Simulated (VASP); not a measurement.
Input of a VASP 6.6.1 run:

Contents of INCAR:

```
PREC = Accurate ; ENCUT = 520
EDIFF = 1E-6 ; ISMEAR = 0
SIGMA = 0.1 ; LREAL = False
LASPH = True ; NELM = 80
ALGO = Normal ; ISIF = 2
LWAVE = False ; LCHARG = False
GGA = PE ; NBANDS = 20
```

File KPOINTS:

```
regular mesh
0
Gamma
  10 10 10
```

POSCAR

```
CoSi4
1.0
    4.2858878644      0.0000000000      0.0000000000
    0.0000000000      4.2858878644      0.0000000000
    0.0000000000      0.0000000000      4.2858878644
Co Si
1 4
Direct
    0.0000000000      0.0000000000      0.0000000000
    0.2927582082      0.2927582082      0.2927582082
    0.7072417918      0.7072417918      0.2927582082
    0.2927582082      0.7072417918      0.7072417918
    0.7072417918      0.2927582082      0.7072417918
```

Potentials or basis: VASP PAW PBE potentials, release 64 (Co, Si).

Launch:

```sh
$ cat potpaw_PBE.64/Co/POTCAR potpaw_PBE.64/Si/POTCAR > POTCAR
$ mpirun -np 1 vasp_std > vasp.out
```

(1) What does it give for the pressure?

(2) Estimate the largest force.

(3) Predict the band gap on the k mesh.

Results:

(1) 0.0 GPa.

(2) 0.020 eV/Å.

(3) zero (an odd number of electrons rules out a gap without spin polarisation).

Caveat: the run has no spin polarisation.

Cost: the PBE single point behind this (5 atoms in its input) took 86 s of wall time on one MPI rank of Intel Xeon 8259CL. The host was shared with other jobs, which can slow a run.
